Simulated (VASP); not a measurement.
Crystal: TaN.

```
Ta N
1.0
     0.00000    2.19500    2.19500
     2.19500    0.00000    2.19500
     2.19500    2.19500    0.00000
Ta N
1 1
Direct
  0.00000 0.00000 0.00000
  0.50000 0.50000 0.50000
```

| Quantity | Value |
| --- | --- |
| Program | VASP 6.6.1 |
| Task | relaxation of cell and atoms |
| Functional | PBE |
| Potentials or basis | VASP PAW PBE potentials, release 64 (Ta_pv, N) |
| Cutoff | 600 eV |
| k mesh | 16 × 16 × 16 |
| Occupations | gaussian, width 0.1 eV |
| Spin | no spin polarisation |

At the start: pressure 7.1 GPa; volume 10.58 Å³/atom.

Q: How do energy, volume and symmetry change on relaxing?

A: Over 12 steps the energy falls by 4.8 meV/atom and the volume is 10.80 Å³/atom (+2.1 %); space group Fm-3m (No. 225, to 0.1 Å) before and after.

The path:
| step | energy change (eV) | largest force (eV/Å) | pressure (GPa) | volume (Å³) |
| --- | --- | --- | --- | --- |
| 1 | 0.0000 | 0.0000 | 7.14 | 21.15 |
| 2 | 0.0373 | 0.0000 | -13.91 | 22.63 |
| 3 | -0.0096 | 0.0000 | -0.10 | 21.60 |
| 4 | -0.0096 | 0.0000 | 0.03 | 21.59 |
| 5 | -0.0096 | 0.0000 | 0.03 | 21.59 |
| 6 | -0.0096 | 0.0000 | 0.03 | 21.59 |
| 7 | -0.0096 | 0.0000 | 0.03 | 21.59 |
| 8 | -0.0096 | 0.0000 | 0.03 | 21.59 |
| 9 | -0.0096 | 0.0000 | 0.03 | 21.59 |
| 10 | -0.0096 | 0.0000 | 0.03 | 21.59 |
| 11 | -0.0096 | 0.0000 | 0.03 | 21.59 |
| 12 | -0.0096 | 0.0000 | 0.03 | 21.59 |

Final structure:
```
CELL_PARAMETERS angstrom
0.00000 2.21010 2.21010
2.21010 0.00000 2.21010
2.21010 2.21010 0.00000
ATOMIC_POSITIONS crystal
Ta 0.00000 0.00000 0.00000
N 0.50000 0.50000 0.50000
```

Caveat: the highest band is partly filled, so the run has too few bands.

Time and hardware: the PBE cell relaxation behind this (2 atoms in its input) took 4.1 min on one MPI rank of Intel Xeon 8481C. The command was `mpirun -np 1 vasp_std > vasp.out`. The host was shared with other jobs.
